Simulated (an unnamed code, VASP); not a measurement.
**MgO: VASP beside the unnamed code**

Contents of INCAR:

```
PREC     = Accurate       # precision mode
ENCUT    = 840            # plane-wave cutoff, eV
EDIFF    = 1E-6           # SCF threshold, eV
ISMEAR   = 0              # smearing method
SIGMA    = 0.05           # smearing width, eV
LREAL    = F              # projectors in reciprocal space
LASPH    = T              # aspherical terms in the spheres
NELM     = 120            # most SCF steps
ALGO     = Normal         # electronic algorithm
ISIF     = 2              # what is computed and relaxed
LWAVE    = F              # write WAVECAR
LCHARG   = F              # write CHGCAR
GGA      = PE             # functional
NBANDS   = 15             # bands
GGA_COMPAT= F
```

Contents of KPOINTS:

```
regular mesh
0
Gamma
  10 10 10
```

File POSCAR:

```
MgO
1.0
    0.0000000000      2.1272186771      2.1272186771
    2.1272186771      0.0000000000      2.1272186771
    2.1272186771      2.1272186771      0.0000000000
Mg O
1 1
Direct
    0.0133061842      0.0133061842     -0.0133061842
    0.4797858112      0.4797858112      0.5202141888
```

Input for the unnamed code:

```yaml
crystal:
  lattice:
    - [0.0, 2.1272186771, 2.1272186771]
    - [2.1272186771, 0.0, 2.1272186771]
    - [2.1272186771, 2.1272186771, 0.0]
  atoms:
    - { symbol: Mg, position: [0.0133061842, 0.0133061842, -0.0133061842] }
    - { symbol: O, position: [0.4797858112, 0.4797858112, 0.5202141888] }
basis:
  ecutwfc: 520.0
kpoints:
  mp_grid: { grid: [10, 10, 10] }
hamiltonian:
  xc: pbe
  pseudopotentials: { kind: paw, paw: { folder: soft_1 } }
scf:
  occupations: { method: gaussian, width: 0.05 }
output:
  forces: true
  stress: true
  eigenvalues: true
```

Change from the starting cell: mode 6 frozen in at -0.086 Å, equal normal strain along x, y and z +0.0000.

Alike in both runs: task single point; functional PBE; k mesh 10 × 10 × 10; occupations gaussian, width 0.05 eV; no spin polarisation.

|  | VASP | unnamed code |
| --- | --- | --- |
| version | VASP 6.6.1 | unnamed code |
| potentials or method | VASP PAW PBE potentials, release 64 (Mg_sv, O) | scalar-relativistic, plane waves, PAW |
| plane-wave cutoff (eV) | 840 | 520 |
| valence electrons in the cell | 16 | 16 |

The unnamed code gave:

| Item | Value |
| --- | --- |
| gap on the k mesh at the Fermi level (eV) | 4.46 |
| least direct gap on the mesh (eV) | 4.46 |
| pressure (GPa) | 1.8 |
| traceless stress, the component that is largest in VASP (GPa) | 4.40 |
| rms of the force components (eV/Å) | 0.449 |

Task: What did VASP give for the same quantities?

Result: gap on the k mesh at the Fermi level (eV): 4.45; least direct gap on the mesh (eV): 4.45; pressure (GPa): 1.8; traceless stress, the component that is largest in VASP (GPa): 4.46; rms of the force components (eV/Å): 0.458.

Atom by atom the forces differ by 0.009 eV/Å (rms over components). With one functional, cell and mesh, what is left measures potentials, basis and numerics.

Time and hardware:

- unnamed code: 1 s of wall time on 1 thread of an AMD EPYC 9R45 (Zen 5), started by `dft run input.yaml --threads 1 --pin off --max-ram 2048MiB --backend cpu --events-out ev --progress --plain --runs-dir out`.

Each run was timed once on a host shared with other jobs, which can slow it. A time includes anything else that the run computed. The unnamed code was a development build.
